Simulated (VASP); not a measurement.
Write the native input for VASP 6.6.1 that does the following.

```
Task                   : relaxation of cell and atoms
Functional             : PBE
Potentials or basis    : VASP PAW PBE potentials, release 64 (Al, Ni)
Cutoff                 : 600 eV
k mesh                 : 6 × 6 × 6
Occupations            : gaussian, width 0.1 eV
Spin                   : no spin polarisation
Dipole correction      : no
Further INCAR settings : ALGO = Fast; EDIFF = 1e-06; IBRION = 2; EDIFFG = -0.01; NSW = 100; ISIF = 3
```

The structure of Al4Ni lies in POSCAR:

```
Al4Ni
1.0
    3.5833982095      2.0688759209      3.5655170368
   -3.5833982095      2.0688759209      3.5655170368
    0.0000000000     -4.1377518417      3.5655170368
Al Ni
8 2
Direct
    0.8705054853      0.6294945147      0.2500000000
    0.2500000000      0.8705054853      0.6294945147
    0.6294945147      0.2500000000      0.8705054853
    0.1294945147      0.3705054853      0.7500000000
    0.7500000000      0.1294945147      0.3705054853
    0.3705054853      0.7500000000      0.1294945147
    0.2500000000      0.2500000000      0.2500000000
    0.7500000000      0.7500000000      0.7500000000
    0.0000000000      0.0000000000      0.0000000000
    0.5000000000      0.5000000000      0.5000000000
```

The cell was generated, and may not be a known phase.

One way to write it, as run:

INCAR

```
SYSTEM = Al4Ni
PREC = Accurate
ENCUT = 600
EDIFF = 1E-6
ISMEAR = 0
SIGMA = 0.1
LREAL = .FALSE.
LASPH = .TRUE.
NELM = 100
ALGO = Fast
ISIF = 3
LWAVE = .FALSE.
LCHARG = .FALSE.
GGA = PE
IBRION = 2
NSW = 100
EDIFFG = -0.01
```

KPOINTS

```
Automatic mesh
0
G
  6 6 6
  0 0 0
```

Potentials or basis: VASP PAW PBE potentials, release 64 (Al, Ni).

Run with:

```bash
$ cat potpaw_PBE.64/Al/POTCAR potpaw_PBE.64/Ni/POTCAR > POTCAR
$ mpirun -np 1 vasp_std > vasp.out
```

Results of the run:

The relaxed volume is 15.68 Å³/atom, the relaxed cell is a = 5.413 Å, b = 5.413 Å, c = 5.413 Å, α = 84.87°, β = 84.87°, γ = 84.87° and the space group after relaxing (to 0.1 Å) is R-3c (No. 167). The energy gained by relaxing is 7.8 meV/atom and the ionic steps are 16. The pressure after relaxing is 0.0 GPa. The largest force after relaxing is 0.007 eV/Å and the band gap on the k mesh is zero (bands 22 and 23 overlap by 2.05 eV).

It took 18 min on 1 thread of AMD EPYC 9R45 (Zen 5) (shared host), peak memory 0.4 GiB.
